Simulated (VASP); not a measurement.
# Al2Pt in VASP: notebook

The runs below take Al2Pt through single point, with r2SCAN, PBE.

Program: VASP 6.6.1. These are calculated values, not measurements. Logs are shortened: lines on timing, memory, paths and dates and some standing lists are left out, and cuts for length are marked.

**1. The cell of the first run**

It takes space group Fm-3m (No. 225, cubic). The conventional cell has a = 5.946 Å, b = 5.946 Å, c = 5.946 Å, α = 90.00°, β = 90.00°, γ = 90.00°. Within 3.4 Å of Al (site symmetry -43m) lie 4 Pt at 2.57 Å and 6 Al at 2.97 Å. Within 3.4 Å of Pt (site symmetry m-3m) lie 8 Al at 2.57 Å.

**2. Single point, r2SCAN**

The input, POSCAR:

```
Al2Pt
1.0
    0.0000000000      2.9731109863      2.9731109863
    2.9731109863      0.0000000000      2.9731109863
    2.9731109863      2.9731109863      0.0000000000
Al Pt
2 1
Direct
    0.2500000000      0.2500000000      0.2500000000
    0.7500000000      0.7500000000      0.7500000000
    0.0000000000      0.0000000000      0.0000000000
```

The input, INCAR.step1:

```
ALGO     = Normal         # electronic algorithm
EDIFF    = 1E-5           # SCF threshold, eV
ENCUT    = 550            # plane-wave cutoff, eV
GGA      = PE             # functional
GGA_COMPAT= F            
ISMEAR   = 0              # smearing method
LASPH    = T              # aspherical terms in the spheres
LCHARG   = F              # write CHGCAR
LREAL    = F              # projectors in reciprocal space
LWAVE    = T              # write WAVECAR
NBANDS   = 15             # bands
NELM     = 120            # most SCF steps
PREC     = Accurate       # precision mode
SIGMA    = 0.1            # smearing width, eV
```

The input, INCAR.step2:

```
ALGO     = Normal         # electronic algorithm
EDIFF    = 1E-6           # SCF threshold, eV
ENCUT    = 550            # plane-wave cutoff, eV
GGA_COMPAT= F            
ISIF     = 2              # what is computed and relaxed
ISMEAR   = 0              # smearing method
ISTART   = 1            
LASPH    = T              # aspherical terms in the spheres
LCHARG   = F              # write CHGCAR
LMIXTAU  = T            
LREAL    = F              # projectors in reciprocal space
LWAVE    = F              # write WAVECAR
METAGGA  = R2SCAN         # meta-GGA
NBANDS   = 15             # bands
NELM     = 120            # most SCF steps
PREC     = Accurate       # precision mode
SIGMA    = 0.1            # smearing width, eV
```

The input, KPOINTS:

```
k-points
0
Gamma
  10 10 10
```

Potentials or basis: VASP PAW PBE potentials, release 64 (Al, Pt).

On the command line:

```console
$ cat potpaw_PBE.64/Al/POTCAR potpaw_PBE.64/Pt/POTCAR > POTCAR
$ cp INCAR.step1 INCAR
$ mpirun -np 1 vasp_std > vasp.out
$ cp INCAR.step2 INCAR
$ mpirun -np 1 vasp_std > vasp.out
```

OUTCAR:

```text
EDIFF = 1E-6
   ENCUT = 550
   ISIF = 2
   ISMEAR = 0
   ISTART = 1
   LASPH = T
   LREAL = F
   METAGGA = R2SCAN
   NELM = 120
   PREC = Accurate

 ion  position               nearest neighbor table
   1  0.250  0.250  0.250-   3 2.57   3 2.57   3 2.57   3 2.57   2 2.97   2 2.97   2 2.97   2 2.97
                             2 2.97   2 2.97
   2  0.750  0.750  0.750-   3 2.57   3 2.57   3 2.57   3 2.57   1 2.97   1 2.97   1 2.97   1 2.97
                             1 2.97   1 2.97
   3  0.000  0.000  0.000-   2 2.57   2 2.57   2 2.57   1 2.57   2 2.57   1 2.57   1 2.57   1 2.57

  LATTYP: Found a face centered cubic cell.
 ALAT       =     5.9462219726

  Lattice vectors:

 A1 = (   0.0000000000,   2.9731109863,   2.9731109863)
 A2 = (   2.9731109863,   0.0000000000,   2.9731109863)
 A3 = (   2.9731109863,   2.9731109863,   0.0000000000)

Analysis of symmetry for initial positions (statically):
=====================================================================
 Subroutine PRICEL returns:
 Original cell was already a primitive cell.

 Routine SETGRP: Setting up the symmetry group for a
 face centered cubic supercell.

 Subroutine GETGRP returns: Found 48 space group operations
 (whereof 48 operations were pure point group operations)
 out of a pool of 48 trial point group operations.

The static configuration has the point symmetry O_h .

Analysis of symmetry for dynamics (positions and initial velocities):
=====================================================================
 Subroutine PRICEL returns:
 Original cell was already a primitive cell.

 Routine SETGRP: Setting up the symmetry group for a
 face centered cubic supercell.

 Subroutine GETGRP returns: Found 48 space group operations
 (whereof 48 operations were pure point group operations)
 out of a pool of 48 trial point group operations.

The dynamic configuration has the point symmetry O_h .

 Subroutine INISYM returns: Found 48 space group operations
 (whereof 48 operations are pure point group operations),
 and found     1 'primitive' translations

----------------------------------------------------------------------------------------

                                     Primitive cell

  volume of cell :      52.5610

  direct lattice vectors                    reciprocal lattice vectors
     0.000000000  2.973110986  2.973110986    -0.168174011  0.168174011  0.168174011
     2.973110986  0.000000000  2.973110986     0.168174011 -0.168174011  0.168174011
     2.973110986  2.973110986  0.000000000     0.168174011  0.168174011 -0.168174011

  length of vectors
     4.204613879  4.204613879  4.204613879     0.291285932  0.291285932  0.291285932

  position of ions in fractional coordinates (direct lattice)
     0.250000000  0.250000000  0.250000000
     0.750000000  0.750000000  0.750000000
     0.000000000  0.000000000  0.000000000

  ion indices of the primitive-cell ions
   primitive index   ion index
                 1           1
                 2           2
                 3           3

----------------------------------------------------------------------------------------

 KPOINTS: k-points

Automatic generation of k-mesh.
 Grid dimensions read from file:
 generate k-points for:   10   10   10

 Generating k-lattice:

  Cartesian coordinates                     Fractional coordinates (reciprocal lattice)
    -0.016817401  0.016817401  0.016817401     0.100000000  0.000000000  0.000000000
     0.016817401 -0.016817401  0.016817401     0.000000000  0.100000000  0.000000000
     0.016817401  0.016817401 -0.016817401     0.000000000  0.000000000  0.100000000

  Length of vectors
     0.029128593  0.029128593  0.029128593

  Shift w.r.t. Gamma in fractional coordinates (k-lattice)
     0.000000000  0.000000000  0.000000000

 Subroutine IBZKPT returns following result:
 ===========================================

 Found     47 irreducible k-points:

 Following reciprocal coordinates:
            Coordinates               Weight
  0.000000  0.000000  0.000000      1.000000
  0.100000  0.000000  0.000000      8.000000
  0.200000  0.000000  0.000000      8.000000
  0.300000  0.000000  0.000000      8.000000
  0.400000  0.000000  0.000000      8.000000
  0.500000  0.000000  0.000000      4.000000
[... 16 lines left out ...]
  0.300000  0.300000  0.000000      6.000000
  0.400000  0.300000  0.000000     24.000000
 [... further k-points ...]
   k-points           NKPTS =     47   k-points in BZ     NKDIM =     47   number of bands    NBANDS=     15
   number of dos      NEDOS =    301   number of ions     NIONS =      3
   total plane-waves  NPLWV =  32768
   dimension x,y,z NGX =    32 NGY =   32 NGZ =   32
   dimension x,y,z NGXF=    64 NGYF=   64 NGZF=   64
   ions per type =               2   1
   NGX,Y,Z   is equivalent  to a cutoff of  12.65, 12.65, 12.65 a.u.
   NGXF,Y,Z  is equivalent  to a cutoff of  25.30, 25.30, 25.30 a.u.
 SYSTEM =  unknown system
   PREC   = accura    normal or accurate (medium, high low for compatibility)
   ISTART =      1    job   : 0-new  1-cont  2-samecut
   ICHARG =      0    charge: 1-file 2-atom 10-const
   ISPIN  =      1    spin polarized calculation?
   LNONCOLLINEAR =      F non collinear calculations
   LSORBIT =      F    spin-orbit coupling
   LASPH  =      T    aspherical Exc in radial PAW
   ENCUT  =  550.0 eV  40.42 Ry    6.36 a.u.   8.04  8.04  8.04*2*pi/ulx,y,z
   NELM   =    120;   NELMIN=  2; NELMDL=  0     # of ELM steps
   EDIFF  = 0.1E-05   stopping-criterion for ELM
   LREAL  =      F    real-space projection
   EDIFFG = 0.1E-04   stopping-criterion for IOM
   NSW    =      0    number of steps for IOM
   IBRION =     -1    ionic relax: 0-MD 1-quasi-New 2-CG
   NFREE  =      0    steps in history (QN), initial steepest desc. (CG)
   ISIF   =      2    stress and relaxation
   ISYM   =      2    0-nonsym 1-usesym 2-fastsym
   POTIM  = 0.5000    time-step for ionic-motion
   TEBEG  =    0.0;   TEEND  =   0.0 temperature during run
   PSTRESS=    0.0 pullay stress
   NELECT =      16.0000    total number of electrons
   NUPDOWN=      -1.0000    fix difference up-down
   EMIN   =  10.00;   EMAX   =-10.00  energy-range for DOS
   EFERMI =   0.00;   METHOD = LEGACY
   ISMEAR =     0;   SIGMA  =   0.10  broadening in eV -4-tet -1-fermi 0-gaus
   EFERMI_NEDOS =   21; number of points for ismear=-14 and -15
   IALGO  =     38    algorithm
   IMIX   =      4    mixing-type and parameters
     AMIX     =   0.40;   BMIX     =  1.00
     AMIX_MAG =   1.60;   BMIX_MAG =  1.00
  volume/ion in A,a.u.               =      17.52       118.23
  Fermi-wavevector in a.u.,A,eV,Ry     =   1.101270  2.081098 16.501078  1.212795
  Thomas-Fermi vector in A             =   2.237694
   LORBIT       =      0    0 simple, 1 ext, 2 COOP (PROOUT), +10 PAW based schemes
   METAGGA = R2SCAN    functional components
   LHFCALC =     F    Hartree Fock is set to
   AEXX    =    0.0000 exact exchange contribution
   IVDW    =     0    specifies the selected vdW correction
   LEPSILON=     F    determine dielectric tensor
   LRPA    =     F    only Hartree local field effects (RPA)
 non-spin polarized calculation
 Gauss-broadening in eV      SIGMA  =   0.10
  energy-cutoff  :      550.00
  volume of cell :       52.56
 maximum number of plane-waves:      1572
   NGX = 17   NGY = 17   NGZ = 17

 number of electron      16.0000000 magnetization

 Free energy of the ion-electron system (eV)
  ---------------------------------------------------
  ext. energy  EPLUGINS =         0.00000000
  ---------------------------------------------------
  free energy    TOTEN  =       -67.90349755 eV

  energy without entropy =      -67.89841340  energy(sigma->0) =      -67.90095548

 E-fermi :   7.5674     XC(G=0): -11.3749

 val. band max:        7.5319677562   @ k =   0.5000   0.3000   0.1000
 cond. band min:       7.6772748063   @ k =   0.5000   0.2000   0.0000
 fundamental gap:      0.1453070501
 Fermi energy:         7.5673502506

 k-point     1 :       0.0000    0.0000    0.0000
  band No.  band energies     occupation
      1      -3.0346      2.00000
      2       2.3571      2.00000
      3       2.3571      2.00000
      4       2.3571      2.00000
      5       3.7524      2.00000
      6       3.7524      2.00000
      7      11.0977      0.00000
      8      11.5349      0.00000
      9      11.5349      0.00000
     10      11.5349      0.00000
     11      13.2509      0.00000
     12      13.2509      0.00000
     13      13.2509      0.00000
     14      14.4128      0.00000
     15      14.4128      0.00000

 k-point     2 :       0.1000    0.0000    0.0000
  band No.  band energies     occupation
      1      -2.8913      2.00000
      2       2.2775      2.00000
      3       2.4054      2.00000
      4       2.4054      2.00000
      5       3.7369      2.00000
      6       3.7369      2.00000
      7       9.8740      0.00000
      8      11.1329      0.00000
      9      11.1329      0.00000
     10      11.3028      0.00000
     11      13.6932      0.00000
     12      13.6932      0.00000
     13      14.1018      0.00000
     14      14.1224      0.00000
     15      14.1224      0.00000

 k-point     3 :       0.2000    0.0000    0.0000
  band No.  band energies     occupation
      1      -2.4716      2.00000
      2       2.0729      2.00000
      3       2.5228      2.00000
      4       2.5228      2.00000
      5       3.7230      2.00000
      6       3.7230      2.00000
      7       7.6987      0.06323
      8      10.3459      0.00000
      9      10.3459      0.00000
     10      11.6647      0.00000
     11      13.5921      0.00000
     12      13.5921      0.00000
     13      13.6838      0.00000
     14      14.7087      0.00000
     15      14.7087      0.00000

 k-point     4 :       0.3000    0.0000    0.0000
  band No.  band energies     occupation
      1      -1.8158      2.00000
      2       1.8071      2.00000
      3       2.6348      2.00000
      4       2.6348      2.00000
      5       3.7821      2.00000
      6       3.7821      2.00000
      7       5.7562      2.00000
      8       9.5164      0.00000
      9       9.5164      0.00000
     10      11.9170      0.00000
     11      13.2572      0.00000
     12      13.2572      0.00000
     13      13.3782      0.00000
     14      15.8954      0.00000
     15      15.8954      0.00000
[... 307 lines left out ...]
 k-point    22 :      -0.2000    0.2000    0.0000
  band No.  band energies     occupation
      1      -1.5754      2.00000
      2       1.7731      2.00000
      3       2.5982      2.00000
      4       2.8187      2.00000
      5       3.5063      2.00000
      6       3.9676      2.00000
      7       6.0005      2.00000
      8       7.2267      2.00000
      9       9.8206      0.00000
     10      12.1148      0.00000
     11      13.2698      0.00000
     12      13.4311      0.00000
     13      14.6866      0.00000
     14      14.8153      0.00000
     15      16.2794      0.00000

 k-point    23 :       0.3000    0.3000    0.0000
  band No.  band energies     occupation
      1      -1.3470      2.00000
      2       1.6566      2.00000
      3       2.9996      2.00000
      4       2.9996      2.00000
      5       3.0265      2.00000
      6       4.0830      2.00000
      7       6.5022      2.00000
      8       7.4472      1.91059
      9       7.4472      1.91059
     10      10.9890      0.00000
     11      11.5677      0.00000
     12      16.3151      0.00000
     13      16.3151      0.00000
     14      16.4912      0.00000
     15      16.4940      0.00000

 k-point    24 :       0.4000    0.3000    0.0000
  band No.  band energies     occupation
      1      -0.6924      2.00000
      2       1.5200      2.00000
      3       2.7104      2.00000
      4       3.1804      2.00000
      5       3.3685      2.00000
      6       4.1413      2.00000
      7       5.1347      2.00000
      8       6.9158      2.00000
      9       6.9633      2.00000
     10      11.1349      0.00000
     11      11.7790      0.00000
     12      15.5381      0.00000
     13      16.4751      0.00000
     14      17.1880      0.00000
     15      17.8228      0.00000

 [... further k-points ...]
[... 5 lines left out ...]
  --------------------------------------------------------------------------------------
  -------------------------------------------------------------------------------------
  Total       -1.0258424     -1.0258424     -1.0258424      0.0000000      0.0000000      0.0000000
  in kB      -31.2699993    -31.2699993    -31.2699993      0.0000000      0.0000000      0.0000000
  external PRESSURE =     -31.2699993 kB  Pullay stress =       0.0000000 kB

 VOLUME and BASIS-vectors are now :
 -----------------------------------------------------------------------------
  energy-cutoff  :      550.00
  volume of cell :       52.56
      direct lattice vectors                 reciprocal lattice vectors
     0.000000000  2.973110986  2.973110986    -0.168174011  0.168174011  0.168174011
     2.973110986  0.000000000  2.973110986     0.168174011 -0.168174011  0.168174011
     2.973110986  2.973110986  0.000000000     0.168174011  0.168174011 -0.168174011

 POSITION                                       TOTAL-FORCE (eV/Angst)
 -----------------------------------------------------------------------------------
      1.48656      1.48656      1.48656        -0.000000     -0.000000     -0.000000
      4.45967      4.45967      4.45967         0.000000      0.000000      0.000000
      0.00000      0.00000      0.00000         0.000000      0.000000      0.000000
 -----------------------------------------------------------------------------------
    total drift:                                0.000000     -0.000000      0.000000

  FREE ENERGIE OF THE ION-ELECTRON SYSTEM (eV)
  ---------------------------------------------------
  free  energy   TOTEN  =       -67.9034975545 eV

  energy  without entropy=      -67.8984133972  energy(sigma->0) =      -67.90095548
```

Wall time 80 s (1 thread of Intel Xeon 8259CL, shared host); peak memory 0.21 GiB.

Results:

```yaml
Free_energy: -67.9035 eV
Pressure: -3.1 GPa
Band_gap_on_the_k_mesh: zero (bands 8 and 9 overlap by 5.63 eV)
```

Levels at points of the mesh, in eV from the Fermi level:
| k point | band 5 | band 6 | band 7 | band 8 | band 9 | band 10 | band 11 | band 12 |
| --- | --- | --- | --- | --- | --- | --- | --- | --- |
| (0.00, 0.00, 0.00) | -3.81 | -3.81 | 3.53 | 3.97 | 3.97 | 3.97 | 5.68 | 5.68 |
| (0.50, 0.00, 0.00) | -3.83 | -3.57 | -3.57 | 1.05 | 1.05 | 4.30 | 5.46 | 5.46 |
| (0.50, 0.50, 0.00) | -3.88 | -3.54 | -3.29 | -1.66 | -1.66 | 3.43 | 3.71 | 8.46 |

Caveat: the cell stands under tension; the PAW data sets were made with another functional, which shifts forces and pressure a little; spin-orbit coupling is left out, which moves the levels of the heavy elements.

(Part 1 of 2 ends here.)

The gap in the log of VASP goes by the Fermi energy; the results here count the filled bands.